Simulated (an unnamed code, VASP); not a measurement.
## P in VASP and in the unnamed code

```
P
1.0
    -3.39340   -1.95918    2.77752
     3.39340   -1.95918    2.77752
     0.00000    3.91836    2.77752
P
8
Cartesian
  0.0000 0.0000 2.1606
  0.0000 -1.9592 4.7881
  -1.6967 0.9796 4.7881
  1.6967 0.9796 4.7881
  0.0000 0.0000 6.3219
  0.0000 1.9592 3.5444
  1.6967 -0.9796 3.5444
  -1.6967 -0.9796 3.5444
```

Alike in both runs: task single point; functional PBEsol; dispersion D3(BJ); k mesh 12 × 12 × 12; occupations gaussian, width 0.15 eV; no spin polarisation.

|  | VASP | unnamed code |
| --- | --- | --- |
| version | VASP 6.6.1 | unnamed code |
| potentials or method | VASP PAW PBE potentials, release 64 (P) | scalar-relativistic, plane waves, PAW |
| plane-wave cutoff (eV) | 520 | 420 |
| valence electrons in the cell | 40 | 40 |

The unnamed code gave:

| Item | Value |
| --- | --- |
| gap on the k mesh at the Fermi level (eV) | none |
| pressure (GPa) | -0.5 |
| traceless stress, the component that is largest in VASP (GPa) | -0.32 |
| rms of the force components (eV/Å) | 0.184 |

Question: What did VASP give for the same quantities?

Answer: gap on the k mesh at the Fermi level (eV): none; pressure (GPa): -0.4; traceless stress, the component that is largest in VASP (GPa): -0.31; rms of the force components (eV/Å): 0.184.

VASP's potentials were made for PBE, not for PBEsol. Atom by atom the forces differ by 0.010 eV/Å (rms over components). A gap of «none» marks a metal or a gap that the smearing closes.

Time and hardware:

- unnamed code: 18 s of wall time on 1 thread of an AMD EPYC 9R45 (Zen 5), started by `dft run input.yaml --threads 1 --pin off --max-ram 2560MiB --backend cpu --events-out ev --progress --plain --runs-dir out`.

Each run was timed once on a shared host, so it is rough. A time includes anything else that the run computed. The unnamed code was a development build.
